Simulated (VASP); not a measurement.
# FeCo3 (Pm-3m) in VASP: settings compared

FeCo3 is run at these levels: PBEsol, r2SCAN; tasks: single point, relaxation of cell and atoms.

Program: VASP 6.6.1. These are calculated values, not measurements. Logs are shortened: lines on timing, memory, paths and dates and some standing lists are left out, and cuts for length are marked.

**1. The cell of the first run**

It takes space group Pm-3m (No. 221, cubic). The conventional cell has a = 3.405 Å, b = 3.405 Å, c = 3.405 Å, α = 90.00°, β = 90.00°, γ = 90.00°. Fe (site symmetry m-3m) has 12 Co at 2.41 Å within 3.2 Å. Within 3.2 Å of Co (site symmetry 4/mmm) lie 4 Fe at 2.41 Å and 8 Co at 2.41 Å.

**2. Single point, PBEsol**

File INCAR:

```
SYSTEM = FeCo3
ALGO = Fast
EDIFF = 1E-7
ENCUT = 520
GGA = PS
ISIF = 2
ISMEAR = 0
LASPH = .TRUE.
LCHARG = .FALSE.
LREAL = .FALSE.
LWAVE = .FALSE.
NBANDS = 26
NELM = 100
PREC = Accurate
SIGMA = 0.1
```

File KPOINTS:

```
k-points
0
G
  12 12 12
  0 0 0
```

File POSCAR:

```
FeCo3
1.0
    3.4052494704      0.0000000000      0.0000000000
    0.0000000000      3.4052494704      0.0000000000
    0.0000000000      0.0000000000      3.4052494704
Fe Co
1 3
Direct
    0.0000000000      0.0000000000      0.0000000000
    0.5000000000      0.5000000000      0.0000000000
    0.5000000000      0.0000000000      0.5000000000
    0.0000000000      0.5000000000      0.5000000000
```

Potentials or basis: VASP PAW PBE potentials, release 64 (Fe, Co).

Command:

```console
> cat potpaw_PBE.64/Fe/POTCAR potpaw_PBE.64/Co/POTCAR > POTCAR
> mpirun -np 1 vasp_std > vasp.out
```

OUTCAR:

```text
SYSTEM = FeCo3
   EDIFF = 1E-7
   ENCUT = 520
   GGA = PS
   ISIF = 2
   ISMEAR = 0
   LASPH = .TRUE.
   LREAL = .FALSE.
   NELM = 100
   PREC = Accurate

 ion  position               nearest neighbor table
   1  0.000  0.000  0.000-   2 2.41   3 2.41   4 2.41   3 2.41   4 2.41   2 2.41   4 2.41   4 2.41
                             2 2.41   3 2.41   3 2.41   2 2.41
   2  0.500  0.500  0.000-   1 2.41   3 2.41   4 2.41   3 2.41   4 2.41   1 2.41   3 2.41   3 2.41
                             1 2.41   4 2.41   4 2.41   1 2.41
   3  0.500  0.000  0.500-   1 2.41   2 2.41   4 2.41   1 2.41   2 2.41   2 2.41   4 2.41   2 2.41
                             1 2.41   4 2.41   1 2.41   4 2.41
   4  0.000  0.500  0.500-   1 2.41   2 2.41   3 2.41   1 2.41   2 2.41   1 2.41   3 2.41   1 2.41
                             2 2.41   3 2.41   2 2.41   3 2.41

  LATTYP: Found a simple cubic cell.
 ALAT       =     3.4052494704

  Lattice vectors:

 A1 = (   3.4052494704,   0.0000000000,   0.0000000000)
 A2 = (   0.0000000000,   3.4052494704,   0.0000000000)
 A3 = (   0.0000000000,   0.0000000000,   3.4052494704)

Analysis of symmetry for initial positions (statically):
=====================================================================
 Subroutine PRICEL returns:
 Original cell was already a primitive cell.

 Routine SETGRP: Setting up the symmetry group for a
 simple cubic supercell.

 Subroutine GETGRP returns: Found 48 space group operations
 (whereof 48 operations were pure point group operations)
 out of a pool of 48 trial point group operations.

The static configuration has the point symmetry O_h .

Analysis of symmetry for dynamics (positions and initial velocities):
=====================================================================
 Subroutine PRICEL returns:
 Original cell was already a primitive cell.

 Routine SETGRP: Setting up the symmetry group for a
 simple cubic supercell.

 Subroutine GETGRP returns: Found 48 space group operations
 (whereof 48 operations were pure point group operations)
 out of a pool of 48 trial point group operations.

The dynamic configuration has the point symmetry O_h .

 Subroutine INISYM returns: Found 48 space group operations
 (whereof 48 operations are pure point group operations),
 and found     1 'primitive' translations

----------------------------------------------------------------------------------------

                                     Primitive cell

[... 95 lines left out ...]
   LREAL  =      F    real-space projection
   EDIFFG = 0.1E-05   stopping-criterion for IOM
   NSW    =      0    number of steps for IOM
   IBRION =     -1    ionic relax: 0-MD 1-quasi-New 2-CG
   NFREE  =      0    steps in history (QN), initial steepest desc. (CG)
   ISIF   =      2    stress and relaxation
   ISYM   =      2    0-nonsym 1-usesym 2-fastsym
   POTIM  = 0.5000    time-step for ionic-motion
   TEBEG  =    0.0;   TEEND  =   0.0 temperature during run
   PSTRESS=    0.0 pullay stress
   NELECT =      35.0000    total number of electrons
   NUPDOWN=      -1.0000    fix difference up-down
   EMIN   =  10.00;   EMAX   =-10.00  energy-range for DOS
   EFERMI =   0.00;   METHOD = LEGACY
   ISMEAR =     0;   SIGMA  =   0.10  broadening in eV -4-tet -1-fermi 0-gaus
   EFERMI_NEDOS =   21; number of points for ismear=-14 and -15
   IALGO  =     68    algorithm
   IMIX   =      4    mixing-type and parameters
     AMIX     =   0.40;   BMIX     =  1.00
     AMIX_MAG =   1.60;   BMIX_MAG =  1.00
  volume/ion in A,a.u.               =       9.87        66.62
  Fermi-wavevector in a.u.,A,eV,Ry     =   1.572589  2.971762 33.647702  2.473036
  Thomas-Fermi vector in A             =   2.674001
   LORBIT       =      0    0 simple, 1 ext, 2 COOP (PROOUT), +10 PAW based schemes
   GGA     = PS    functional components
   LHFCALC =     F    Hartree Fock is set to
   AEXX    =    0.0000 exact exchange contribution
   IVDW    =     0    specifies the selected vdW correction
   LEPSILON=     F    determine dielectric tensor
   LRPA    =     F    only Hartree local field effects (RPA)
 non-spin polarized calculation
 RMM-DIIS sequential band-by-band and
 Gauss-broadening in eV      SIGMA  =   0.10
  energy-cutoff  :      520.00
  volume of cell :       39.49
 maximum number of plane-waves:      1081
 NGX is ok and might be reduce to    28
   NGX = 13   NGY = 13   NGZ = 13

 number of electron      35.0000027 magnetization

 Free energy of the ion-electron system (eV)
  ---------------------------------------------------
  ext. energy  EPLUGINS =         0.00000000
  ---------------------------------------------------
  free energy    TOTEN  =       -31.62194079 eV

  energy without entropy =      -31.58490412  energy(sigma->0) =      -31.60342245

 E-fermi :  10.3510     XC(G=0): -14.1617

 val. band max:       10.3501966206   @ k =   0.4167   0.3333   0.0833
 cond. band min:      10.3549756434   @ k =   0.2500   0.2500   0.0000
 fundamental gap:      0.0047790228
 Fermi energy:        10.3510318534

 k-point     1 :       0.0000    0.0000    0.0000
  band No.  band energies     occupation
      1       0.9529      2.00000
      2       5.1200      2.00000
      3       5.1200      2.00000
      4       5.1969      2.00000
      5       5.8569      2.00000
      6       5.8569      2.00000
[... 685 lines left out ...]
     25      20.4015      0.00000
     26      22.8443      0.00000

 [... further k-points ...]

------------------------ aborting loop because EDIFF is reached ----------------------------------------

  FORCE on cell =-STRESS in cart. coord.  units (eV):
  Direction    XX          YY          ZZ          XY          YZ          ZX
  --------------------------------------------------------------------------------------
  -------------------------------------------------------------------------------------
  Total       -0.2270268     -0.2270268     -0.2270268     -0.0000000     -0.0000000      0.0000000
  in kB       -9.2117228     -9.2117228     -9.2117228     -0.0000000     -0.0000000      0.0000000
  external PRESSURE =      -9.2117228 kB  Pullay stress =       0.0000000 kB

 VOLUME and BASIS-vectors are now :
 -----------------------------------------------------------------------------
  energy-cutoff  :      520.00
  volume of cell :       39.49
      direct lattice vectors                 reciprocal lattice vectors
     3.405249470  0.000000000  0.000000000     0.293664241  0.000000000  0.000000000
     0.000000000  3.405249470  0.000000000     0.000000000  0.293664241  0.000000000
     0.000000000  0.000000000  3.405249470     0.000000000  0.000000000  0.293664241

 POSITION                                       TOTAL-FORCE (eV/Angst)
 -----------------------------------------------------------------------------------
      0.00000      0.00000      0.00000         0.000000      0.000000      0.000000
      1.70262      1.70262      0.00000         0.000000      0.000000      0.000000
      1.70262      0.00000      1.70262         0.000000      0.000000      0.000000
      0.00000      1.70262      1.70262         0.000000      0.000000      0.000000
 -----------------------------------------------------------------------------------
    total drift:                                0.000000      0.000000      0.000000

  FREE ENERGIE OF THE ION-ELECTRON SYSTEM (eV)
  ---------------------------------------------------
  free  energy   TOTEN  =       -31.6219407903 eV

  energy  without entropy=      -31.5849041166  energy(sigma->0) =      -31.60342245
```

stdout:

```text
POSCAR found type information on POSCAR FeCo
 POSCAR found :  2 types and       4 ions
 scaLAPACK will be used
 -----------------------------------------------------------------------------
|                                                                             |
|                                                                             |
|     You enforced a specific xc type in the INCAR file but a different       |
|     I HOPE YOU KNOW WHAT YOU ARE DOING!                                     |
|                                                                             |
 -----------------------------------------------------------------------------

 LDA part: xc-table for (Slater+PW92), standard interpolation
 POSCAR, INCAR and KPOINTS ok, starting setup
 FFT: planning ... GRIDC
 FFT: planning ... GRID_SOFT
 FFT: planning ... GRID
 WAVECAR not read
 entering main loop
WARNING in EDDRMM: call to ZHEGV failed, returncode =   8  4     26
```

Wall time 52 s (1 thread of Intel Xeon 6975P-C (Granite Rapids), shared host); peak memory 0.21 GiB.

What came out:

```
Free energy            : -31.6219 eV
Pressure               : -0.9 GPa
Band gap on the k mesh : zero (an odd number of electrons rules out a gap without spin polarisation)
```

Levels at points of the mesh, in eV from the Fermi level:
| k point | band 15 | band 16 | band 17 | band 18 | band 19 | band 20 | band 21 | band 22 |
| --- | --- | --- | --- | --- | --- | --- | --- | --- |
| (0.00, 0.00, 0.00) | 0.55 | 0.55 | 0.61 | 0.61 | 0.95 | 0.95 | 0.95 | 2.91 |
| (0.50, 0.00, 0.00) | -0.80 | -0.72 | -0.72 | -0.42 | -0.19 | 0.13 | 0.55 | 0.95 |
| (0.50, 0.50, 0.00) | -1.27 | -0.78 | -0.74 | -0.72 | -0.40 | -0.40 | 2.11 | 2.11 |
| (0.50, 0.50, 0.50) | -0.13 | -0.13 | 0.30 | 0.30 | 0.30 | 0.62 | 0.62 | 0.62 |

Caveat: the PAW data sets were made with another functional, which shifts forces and pressure a little; the run has no spin polarisation. Spin polarisation is off, so any magnetic state and its effect on volume and gap are missing.

**3. Single point, PBEsol**

This run uses another cell than the first one, of 11.05 Å³/atom.

File INCAR:

```
ALGO     = Fast           # electronic algorithm
EDIFF    = 1E-7           # SCF threshold, eV
ENCUT    = 520            # plane-wave cutoff, eV
GGA      = PS             # functional
ISIF     = 2              # what is computed and relaxed
ISMEAR   = 0              # smearing method
LASPH    = True           # aspherical terms in the spheres
LCHARG   = False          # write CHGCAR
LREAL    = False          # projectors in reciprocal space
LWAVE    = False          # write WAVECAR
NBANDS   = 26             # bands
NELM     = 80             # most SCF steps
PREC     = Accurate       # precision mode
SIGMA    = 0.1            # smearing width, eV
```

File KPOINTS:

```
k-points
0
Gamma
  12 12 12
```

File POSCAR:

```
FeCo3
1.0
    3.5357026200      0.0000000000      0.0000000000
    0.0000000000      3.5357026200      0.0000000000
    0.0000000000      0.0000000000      3.5357026200
Fe Co
1 3
Direct
    0.0000000000      0.0000000000      0.0000000000
    0.5000000000      0.5000000000      0.0000000000
    0.5000000000      0.0000000000      0.5000000000
    0.0000000000      0.5000000000      0.5000000000
```

Potentials or basis: VASP PAW PBE potentials, release 64 (Fe, Co).

Command:

```console
> cat potpaw_PBE.64/Fe/POTCAR potpaw_PBE.64/Co/POTCAR > POTCAR
> mpirun -np 1 vasp_std > vasp.out
```

Wall time 51 s (1 thread of Intel Xeon 6975P-C (Granite Rapids), shared host); peak memory 0.21 GiB.

It converged, with:

```yaml
Free_energy: -31.1830 eV
Pressure: -26.0 GPa
Band_gap_on_the_k_mesh: zero (an odd number of electrons rules out a gap without spin polarisation)
```

Levels at points of the mesh, in eV from the Fermi level:
| k point | band 15 | band 16 | band 17 | band 18 | band 19 | band 20 | band 21 | band 22 |
| --- | --- | --- | --- | --- | --- | --- | --- | --- |
| (0.00, 0.00, 0.00) | 0.45 | 0.45 | 0.51 | 0.51 | 0.80 | 0.80 | 0.80 | 2.74 |
| (0.50, 0.00, 0.00) | -0.67 | -0.60 | -0.60 | -0.35 | -0.16 | 0.11 | 0.46 | 0.80 |
| (0.50, 0.50, 0.00) | -1.07 | -0.65 | -0.62 | -0.61 | -0.34 | -0.34 | 1.81 | 1.81 |
| (0.50, 0.50, 0.50) | -0.02 | -0.02 | 0.25 | 0.25 | 0.25 | 0.52 | 0.52 | 0.52 |

Caveat: the cell stands under tension; the PAW data sets were made with another functional, which shifts forces and pressure a little; the run has no spin polarisation. Spin polarisation is off, so any magnetic state and its effect on volume and gap are missing.

**4. Single point, r2SCAN**

This run uses another cell than the first one, of 11.05 Å³/atom.

POSCAR is that of step 3.

File INCAR.step1:

```
SYSTEM = FeCo3
PREC = Accurate
ENCUT = 520
ISMEAR = 0
SIGMA = 0.1
LREAL = .FALSE.
LASPH = .TRUE.
NELM = 80
NBANDS = 26
GGA = PE
ALGO = Normal
EDIFF = 1E-4
LWAVE = .TRUE.
LCHARG = .FALSE.
```

File INCAR.step2:

```
SYSTEM = FeCo3
PREC = Accurate
ENCUT = 520
EDIFF = 1E-7
ISMEAR = 0
SIGMA = 0.1
LREAL = .FALSE.
LASPH = .TRUE.
NELM = 80
ALGO = Normal
ISIF = 2
LWAVE = .FALSE.
LCHARG = .FALSE.
METAGGA = R2SCAN
LMIXTAU = .TRUE.
NBANDS = 26
ISTART = 1
```

File KPOINTS:

```
regular mesh
0
G
  12 12 12
  0 0 0
```

Command:

```console
> cat potpaw_PBE.64/Fe/POTCAR potpaw_PBE.64/Co/POTCAR > POTCAR
> cp INCAR.step1 INCAR
> mpirun -np 1 vasp_std > vasp.out
> cp INCAR.step2 INCAR
> mpirun -np 1 vasp_std > vasp.out
```

It took 2.7 min on 1 thread of Intel Xeon 6975P-C (Granite Rapids), shared host; peak memory 0.23 GiB.

The run converged. Its results:

| Quantity | Value |
| --- | --- |
| Free energy | -51.4561 eV |
| Pressure | -24.1 GPa |
| Band gap on the k mesh | zero (an odd number of electrons rules out a gap without spin polarisation) |

Levels at points of the mesh, in eV from the Fermi level:
| k point | band 14 | band 15 | band 16 | band 17 | band 18 | band 19 | band 20 | band 21 | band 22 | band 23 |
| --- | --- | --- | --- | --- | --- | --- | --- | --- | --- | --- |
| (0.00, 0.00, 0.00) | 0.44 | 0.44 | 0.53 | 0.53 | 0.53 | 0.87 | 0.87 | 0.87 | 2.85 | 2.85 |
| (0.50, 0.00, 0.00) | -0.82 | -0.75 | -0.55 | -0.55 | -0.41 | -0.26 | 0.06 | 0.53 | 0.87 | 8.72 |
| (0.50, 0.50, 0.00) | -1.18 | -1.17 | -0.71 | -0.59 | -0.55 | -0.28 | -0.28 | 1.88 | 1.88 | 2.19 |
| (0.50, 0.50, 0.50) | -0.07 | -0.07 | -0.07 | 0.27 | 0.27 | 0.27 | 0.53 | 0.53 | 0.54 | 0.54 |

Caveat: the cell stands under tension; the PAW data sets were made with another functional, which shifts forces and pressure a little; the run has no spin polarisation. Spin polarisation is off, so any magnetic state and its effect on volume and gap are missing.

**5. Relaxation of cell and atoms, PBEsol**

This run uses another cell than the first one, of 11.05 Å³/atom.

File INCAR:

```
PREC     = Accurate       # precision mode
ENCUT    = 600            # plane-wave cutoff, eV
EDIFF    = 1E-6           # SCF threshold, eV
ISMEAR   = 0              # smearing method
SIGMA    = 0.1            # smearing width, eV
LREAL    = False          # projectors in reciprocal space
LASPH    = True           # aspherical terms in the spheres
NELM     = 80             # most SCF steps
ALGO     = Fast           # electronic algorithm
ISIF     = 3              # what is computed and relaxed
LWAVE    = False          # write WAVECAR
LCHARG   = False          # write CHGCAR
GGA      = PS             # functional
IBRION   = 2              # ionic algorithm
NSW      = 80             # ionic steps
EDIFFG   = -0.01          # ionic threshold
```

File KPOINTS:

```
regular mesh
0
Gamma
  12 12 12
```

POSCAR is that of step 4.

Command:

```console
> cat potpaw_PBE.64/Fe/POTCAR potpaw_PBE.64/Co/POTCAR > POTCAR
> mpirun -np 1 vasp_std > vasp.out
```

It took 5.6 min on 1 thread of Intel Xeon 6975P-C (Granite Rapids), shared host; peak memory 0.24 GiB.

The run converged. Its results:

| Property | Result |
| --- | --- |
| Free energy | -31.6240 eV |
| Relaxed volume | 9.84 Å³/atom |
| Relaxed cell | a = 3.401 Å, b = 3.401 Å, c = 3.401 Å, α = 90.00°, β = 90.00°, γ = 90.00° |
| Space group after relaxing (to 0.1 Å) | Pm-3m (No. 221) |
| Energy gained by relaxing | 110.5 meV/atom |
| Ionic steps | 9 |
| Pressure after relaxing | 0.0 GPa |
| Band gap on the k mesh | zero (an odd number of electrons rules out a gap without spin polarisation) |

The path:
| step | energy change (eV) | largest force (eV/Å) | pressure (GPa) | volume (Å³) |
| --- | --- | --- | --- | --- |
| 1 | 0.0000 | 0.0000 | -26.07 | 44.20 |
| 2 | 0.5839 | 0.0000 | 66.88 | 33.67 |
| 3 | 0.6124 | 0.0000 | 4.91 | 39.54 |
| 4 | -0.4149 | 0.0000 | -5.85 | 40.19 |
| 5 | -0.4367 | 0.0000 | -3.51 | 39.84 |
| 6 | -0.4390 | 0.0000 | -2.68 | 39.71 |
| 7 | -0.4402 | 0.0000 | -2.11 | 39.63 |
| 8 | -0.4420 | 0.0000 | -0.37 | 39.40 |
| 9 | -0.4420 | 0.0000 | 0.01 | 39.35 |

Final structure:
```cif
data_structure
_symmetry_space_group_name_H-M 'P 1'
_symmetry_Int_Tables_number 1
_cell_length_a 3.4014
_cell_length_b 3.4014
_cell_length_c 3.4014
_cell_angle_alpha 90.000
_cell_angle_beta 90.000
_cell_angle_gamma 90.000
_cell_volume 39.35
loop_
_atom_site_label
_atom_site_type_symbol
_atom_site_fract_x
_atom_site_fract_y
_atom_site_fract_z
_atom_site_occupancy
Fe1 Fe 0.00000 0.00000 0.00000 1
Co1 Co 0.50000 0.50000 0.00000 1
Co2 Co 0.50000 0.00000 0.50000 1
Co3 Co 0.00000 0.50000 0.50000 1
```

Levels at points of the mesh, in eV from the Fermi level:
```
           k point  band 16  band 17  band 18  band 19  band 20  band 21
(0.00, 0.00, 0.00)     0.55     0.61     0.61     0.96     0.96     0.96
(0.50, 0.00, 0.00)    -0.72    -0.72    -0.43    -0.19     0.13     0.55
(0.50, 0.50, 0.00)    -0.79    -0.74    -0.72    -0.40    -0.40     2.12
(0.50, 0.50, 0.50)    -0.14     0.30     0.30     0.30     0.62     0.62
```

Caveat: the PAW data sets were made with another functional, which shifts forces and pressure a little; the run has no spin polarisation.

**6. Overview**

| task | level | cell | cutoff (eV) | gap on the mesh (eV) | pressure (GPa) |
| --- | --- | --- | --- | --- | --- |
| single point | PBEsol | a = 3.405 Å, 4 atoms | 520 | none | -0.9 |
| single point | PBEsol | a = 3.536 Å, 4 atoms | 520 | none | -26.0 |
| single point | r2SCAN | a = 3.536 Å, 4 atoms | 520 | none | -24.1 |
| relaxation of cell and atoms | PBEsol | relaxed from a = 3.536 Å, 4 atoms | 600 | none | 0.0 |

Alike in all rows: potentials or basis VASP PAW PBE potentials, release 64 (Fe, Co); no spin polarisation; k mesh 12 × 12 × 12; smearing gaussian 0.1 eV.

Caveats: the PAW data sets were made with another functional, which shifts forces and pressure a little; the run has no spin polarisation; the cell stands under tension (at least some runs).

Absolute energies hang on the potentials; compare differences alone.
